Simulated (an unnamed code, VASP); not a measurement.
## One calculation of Cu2O, two programs

```
Cu O
1.0
     4.39125    0.00000    0.00000
     0.00000    4.39125    0.00000
     0.00000    0.00000    4.05346
Cu O
4 2
Direct
  0.25000 0.25000 0.25000
  0.25000 0.75000 0.75000
  0.75000 0.75000 0.25000
  0.75000 0.25000 0.75000
  0.00000 0.00000 0.00000
  0.50000 0.50000 0.50000
```

Change from the starting cell: strain +0.040 along x and y, -0.040 along z, atoms carried along.

Alike in both runs: task single point; functional PBEsol; k mesh 8 × 8 × 8; occupations gaussian, width 0.05 eV; no spin polarisation.

|  | VASP | unnamed code |
| --- | --- | --- |
| version | VASP 6.6.1 | unnamed code |
| potentials or method | VASP PAW PBE potentials, release 64 (Cu, O), cutoff 520 eV | scalar-relativistic, plane waves, PAW |
| valence electrons in the cell | 56 | 88 |

The unnamed code gave:

```
gap on the k mesh at the Fermi level (eV)                     : 0.35
least direct gap on the mesh (eV)                             : 0.35
pressure (GPa)                                                : -4.8
traceless stress, the component that is largest in VASP (GPa) : 1.12
```

Which values does VASP return?

gap on the k mesh at the Fermi level (eV): 0.35; least direct gap on the mesh (eV): 0.35; pressure (GPa): -4.0; traceless stress, the component that is largest in VASP (GPa): 1.02.

VASP's potentials were made for PBE, not for PBEsol. VASP's potentials hold 56 valence electrons a cell and the unnamed code's 88, so a difference there can come from the potentials and not from the codes.

How long it took:

- unnamed code: 12 s of wall time on 2 threads of an Arm Neoverse V1, started by `dft run input.yaml --threads 2 --pin off --max-ram 5120MiB --backend cpu --events-out ev --progress --plain --runs-dir out`.

Each run was timed once on a host shared with other jobs, which can slow it. A run may also have computed things that aren't shown. The unnamed code was a development build.
